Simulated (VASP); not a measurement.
A run of VASP 6.6.1:

The input INCAR:

```
SYSTEM = InSe
ALGO = Normal ; EDIFF = 1E-6
ENCUT = 500 ; GGA = PS
GGA_COMPAT = .FALSE. ; ISIF = 2
ISMEAR = 0 ; LASPH = .TRUE.
LCHARG = .TRUE. ; LELF = .TRUE.
LREAL = .FALSE. ; LVHAR = .TRUE.
LWAVE = .FALSE. ; NBANDS = 69
NELM = 120 ; PREC = Accurate
SIGMA = 0.03
```

Contents of KPOINTS:

```
k-points
0
G
  10 10 2
  0 0 0
```

The input POSCAR:

```
InSe
1.0
   -1.9999996503     -3.4641010095      0.0000000000
    1.9999996503     -3.4641010095      0.0000000000
    0.0000000000      0.0000000000     24.6500100000
In Se
6 6
Direct
    0.0000000000      0.0000000000      0.7867094282
    0.3333333333      0.3333333333      0.1119291746
    0.6666666667      0.6666666667      0.4493193014
    1.0000000000      1.0000000000      0.9002749449
    0.3333333333      0.3333333333      0.2254946913
    0.6666666667      0.6666666667      0.5628848181
    1.0000000000      1.0000000000      0.3975299169
    0.3333333333      0.3333333333      0.7349200437
    0.6666666667      0.6666666667      0.0601397901
    1.0000000000      1.0000000000      0.6146404635
    0.3333333333      0.3333333333      0.9520305904
    0.6666666667      0.6666666667      0.2772503367
```

Potentials or basis: VASP PAW PBE potentials, release 64 (In_d, Se).

The run is started by

```console
$ cat potpaw_PBE.64/In_d/POTCAR potpaw_PBE.64/Se/POTCAR > POTCAR
$ mpirun -np 1 vasp_std > vasp.out
```

Hardware: 1 thread of Intel(R) Xeon(R) Platinum 8559C (Emerald Rapids), with other jobs on the host.

**Question.** Estimate the wall time of this run.

**Answer.** Wall time 10 min on 1 thread of Intel(R) Xeon(R) Platinum 8559C (Emerald Rapids), with other jobs on the host, peak memory 0.66 GiB. Counts: scf iterations 14, k points 28.
